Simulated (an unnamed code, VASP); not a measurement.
**One calculation of Pt, two programs**

Contents of POSCAR:

```
Pt
1.0
    0.0000000000      1.9579000000      2.0068475000
    1.9579000000      0.0000000000      2.0068475000
    1.9579000000      1.9579000000      0.0000000000
Pt
1
Direct
    0.0000000000      0.0000000000      0.0000000000
```

Contents of INCAR.step1:

```
SYSTEM = Pt
PREC     = Accurate       ! precision mode
ENCUT    = 520            ! plane-wave cutoff, eV
ISMEAR   = 0              ! smearing method
SIGMA    = 0.15           ! smearing width, eV
LREAL    = .FALSE.        ! projectors in reciprocal space
LASPH    = .TRUE.         ! aspherical terms in the spheres
NELM     = 80             ! most SCF steps
NBANDS   = 11             ! bands
GGA      = PE             ! functional
ALGO     = Normal         ! electronic algorithm
EDIFF    = 1E-4           ! SCF threshold, eV
LWAVE    = .TRUE.         ! write WAVECAR
LCHARG   = .FALSE.        ! write CHGCAR
```

Contents of INCAR.step2:

```
SYSTEM = Pt
PREC     = Accurate       ! precision mode
ENCUT    = 520            ! plane-wave cutoff, eV
EDIFF    = 1E-6           ! SCF threshold, eV
ISMEAR   = 0              ! smearing method
SIGMA    = 0.15           ! smearing width, eV
LREAL    = .FALSE.        ! projectors in reciprocal space
LASPH    = .TRUE.         ! aspherical terms in the spheres
NELM     = 80             ! most SCF steps
ALGO     = Normal         ! electronic algorithm
ISIF     = 2              ! what is computed and relaxed
LWAVE    = .FALSE.        ! write WAVECAR
LCHARG   = .FALSE.        ! write CHGCAR
METAGGA  = R2SCAN         ! meta-GGA
LMIXTAU  = .TRUE.       
NBANDS   = 11             ! bands
ISTART   = 1
```

File KPOINTS:

```
Automatic mesh
0
G
  20 20 20
  0 0 0
```

Input for the unnamed code:

```yaml
crystal:
  lattice:
    - [0.0, 1.9579, 2.0068475]
    - [1.9579, 0.0, 2.0068475]
    - [1.9579, 1.9579, 0.0]
  atoms:
    - { symbol: Pt, position: [0.0, 0.0, 0.0] }
basis:
  ecutwfc: 500
kpoints:
  mp_grid: { grid: [20, 20, 20] }
hamiltonian:
  xc: r2scan
scf:
  occupations: { method: gaussian, width: 0.15 }
output:
  forces: true
  stress: true
  eigenvalues: true
```

Change from the starting cell: strain +0.000 along x and y, +0.025 along z, atoms carried along.

Alike in both runs: task single point; functional r2SCAN; k mesh 20 × 20 × 20; occupations gaussian, width 0.15 eV; no spin polarisation.

|  | VASP | unnamed code |
| --- | --- | --- |
| version | VASP 6.6.1 | unnamed code |
| potentials or method | VASP PAW PBE potentials, release 64 (Pt) | scalar-relativistic, plane waves, PAW |
| plane-wave cutoff (eV) | 520 | 500 |
| valence electrons in the cell | 10 | 18 |

The unnamed code gave:

- gap on the k mesh at the Fermi level (eV): none
- pressure (GPa): -1.5
- traceless stress, the component that is largest in VASP (GPa): -1.59

**Question.** Which values does VASP return?

**Answer.** gap on the k mesh at the Fermi level (eV): none; pressure (GPa): -0.8; traceless stress, the component that is largest in VASP (GPa): -1.61.

VASP's potentials were made for PBE, not for r2SCAN. A gap of «none» marks a metal or a gap that the smearing closes. VASP's potentials hold 10 valence electrons a cell and the unnamed code's 18, so a difference there can come from the potentials and not from the codes.

Spin-orbit coupling is off throughout.

How long it took:

- unnamed code: 17 s of wall time on 1 thread of an Intel Xeon Platinum 8259CL (Skylake/Cascade Lake), started by `dft run input.yaml --threads 1 --pin off --max-ram 2560MiB --backend cpu --events-out ev --progress --plain --runs-dir out`.

Each run was timed once on a shared host, so it is rough. A time includes anything else that the run computed. The unnamed code was a development build.
